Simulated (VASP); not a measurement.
The system is Ti3C2.

```
Ti C
1.0
     3.06660    0.00000    0.00000
    -1.53330    2.65576    0.00000
     0.00000    0.00000   15.11715
Ti C
6 4
Cartesian
  0.0000 1.7705 12.7570
  1.5333 0.8853 5.1985
  1.5333 0.8853 2.3601
  0.0000 1.7705 9.9187
  0.0000 0.0000 0.0000
  0.0000 0.0000 7.5586
  1.5333 0.8853 13.8186
  0.0000 1.7705 6.2601
  1.5333 0.8853 8.8571
  0.0000 1.7705 1.2985
```

| Property | Result |
| --- | --- |
| Program | VASP 6.6.1 |
| Task | relaxation of cell and atoms |
| Functional | PBEsol |
| Potentials or basis | VASP PAW PBE potentials, release 64 (Ti_sv, C) |
| Cutoff | 600 eV |
| k mesh | 12 × 12 × 4 |
| Occupations | gaussian, width 0.1 eV |
| Spin | no spin polarisation |

At the start: pressure -4.7 GPa; volume 12.31 Å³/atom.

Question: How do energy, volume and symmetry change on relaxing?

Answer: Over 11 steps the energy falls by 4.4 meV/atom and the volume is 12.01 Å³/atom (-2.5 %); space group P6_3/mmc (No. 194, to 0.1 Å) before and after.

Step by step:
```tsv
step	energy change (eV)	largest force (eV/Å)	pressure (GPa)	volume (Å³)
1	0.0000	0.2456	-4.70	123.12
2	0.0509	0.7057	7.39	116.79
3	-0.0416	0.1177	-0.15	120.52
4	-0.0416	0.1252	-0.10	120.47
5	-0.0442	0.0251	0.03	120.16
6	-0.0442	0.0231	0.03	120.15
7	-0.0443	0.0145	-0.05	120.18
8	-0.0443	0.0122	-0.13	120.20
9	-0.0443	0.0018	-0.07	120.13
10	-0.0444	0.0055	-0.01	120.08
11	-0.0444	0.0048	0.00	120.09
```

Final structure:
```
Ti C
1.0
     3.04218    0.00000    0.00000
    -1.52109    2.63461    0.00000
     0.00000    0.00000   14.98294
Ti C
6 4
Cartesian
  0.0000 1.7564 12.6409
  1.5211 0.8782 5.1495
  1.5211 0.8782 2.3420
  0.0000 1.7564 9.8335
  0.0000 0.0000 0.0000
  0.0000 0.0000 7.4915
  1.5211 0.8782 13.6994
  0.0000 1.7564 6.2079
  1.5211 0.8782 8.7750
  0.0000 1.7564 1.2835
```

Caveat: the PAW data sets were made with another functional, which shifts forces and pressure a little.

Time and hardware: the PBEsol cell relaxation behind this (10 atoms in its input) took 47 min of wall time on one MPI rank of Intel Xeon Platinum 8375C (Ice Lake). Command: `mpirun -np 1 vasp_std > vasp.out`. The host was shared with other jobs.
